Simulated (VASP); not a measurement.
## Mo: elastic constants with PBEsol

The system is Mo.

```
CELL_PARAMETERS angstrom
-1.55607 1.55607 1.55607
1.55607 -1.55607 1.55607
1.55607 1.55607 -1.55607
ATOMIC_POSITIONS crystal
Mo 0.00000 0.00000 0.00000
```

| Item | Value |
| --- | --- |
| Program | VASP 6.6.1 |
| Task | elastic constants |
| Functional | PBEsol |
| Potentials or basis | VASP PAW PBE potentials, release 64 (Mo_sv) |
| Cutoff | 500 eV |
| k mesh | 20 × 20 × 20 |
| Occupations | fermi-dirac, width 0.15 eV |
| Spin | no spin polarisation |
| Dipole correction | no |
| Ions in elastic constants | relaxed |
| Further INCAR settings | ALGO = Normal; EDIFF = 1e-08; IBRION = 6; POTIM = 0.015; NSW = 1; ISIF = 3 |

| Item | Value |
| --- | --- |
| Elastic constants C11, C12, C44 | 523, 192, 114 GPa |
| Voigt bulk modulus | 303 GPa |

Elastic tensor in Voigt notation (GPa, in the Cartesian axes of the cell as first typed):
```
523 192 192   0   0   0
192 523 192   0   0   0
192 192 523   0   0   0
  0   0   0 114   0   0
  0   0   0   0 114   0
  0   0   0   0   0 114
```

Clamped-ion elastic tensor (GPa):
```
523 192 192   0   0   0
192 523 192   0   0   0
192 192 523   0   0   0
  0   0   0 114   0   0
  0   0   0   0 114   0
  0   0   0   0   0 114
```

Run time: 21 min on 1 thread of Intel(R) Xeon(R) 6975P-C (Granite Rapids) (shared host), peak memory 0.66 GiB.

Pressure term: the cell is under a pressure of 5.6 GPa, the mean of the first three numbers on the first "in kB" line of OUTCAR. With IBRION = 6, VASP's tables follow a convention in which the nine constants of the upper-left block (C11, C12, …, C33) lack the cell's pressure, while stability, moduli and sound speeds follow from the slopes of stress against strain, which include it. So 5.6 GPa was added to those nine, and the others, such as C44, are unchanged. That makes C11 523 GPa in place of 517, and the Voigt bulk modulus 303 GPa in place of 297.

Caveat: the cell is under stress, which shifts elastic constants; the PAW data sets were made with another functional, which shifts forces and pressure a little.
